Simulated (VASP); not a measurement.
## Ga: single point with r2SCAN

Crystal: Ga.

```
CELL_PARAMETERS angstrom
-1.38440 1.38440 2.31122
1.38440 -1.38440 2.31122
1.38440 1.38440 -2.31122
ATOMIC_POSITIONS crystal
Ga 0.00000 0.00000 0.00000
```

```json
{
  "Program": "VASP 6.6.1",
  "Task": "single point",
  "Functional": "r2SCAN",
  "Potentials or basis": "VASP PAW PBE potentials, release 64 (Ga_d)",
  "Cutoff": "550 eV",
  "k mesh": "10 × 10 × 10",
  "Occupations": "gaussian, width 0.1 eV",
  "Spin": "no spin polarisation",
  "Dipole correction": "no",
  "Further INCAR settings": "ALGO = Normal; EDIFF = 1e-06; NBANDS = 12"
}
```

```
Pressure               : 0.7 GPa
Band gap on the k mesh : zero (an odd number of electrons rules out a gap without spin polarisation)
```

Stress tensor (GPa, compression positive):
```
 1.86  0.00  0.00
 0.00  1.86  0.00
 0.00  0.00 -1.72
```

Levels at points of the mesh, in eV from the Fermi level:
```
           k point  band 4  band 5  band 6  band 7  band 8  band 9
(0.00, 0.00, 0.00)  -15.40  -15.22  -12.10   13.55   13.81   13.81
(0.50, 0.00, 0.00)  -15.22  -15.17   -5.05   -4.45    8.43   12.54
(0.50, 0.50, 0.00)  -15.22  -15.07   -2.17   -0.74    3.95    5.48
(0.50, 0.50, 0.50)  -15.19  -15.17   -4.57   -4.19    7.62    7.62
```

Run time: 2.4 min on 1 thread of Oxide Virtual Turin-like Processor, on a shared host, peak memory 0.12 GiB.

Caveat: the PAW data sets were made with another functional, which shifts forces and pressure a little.
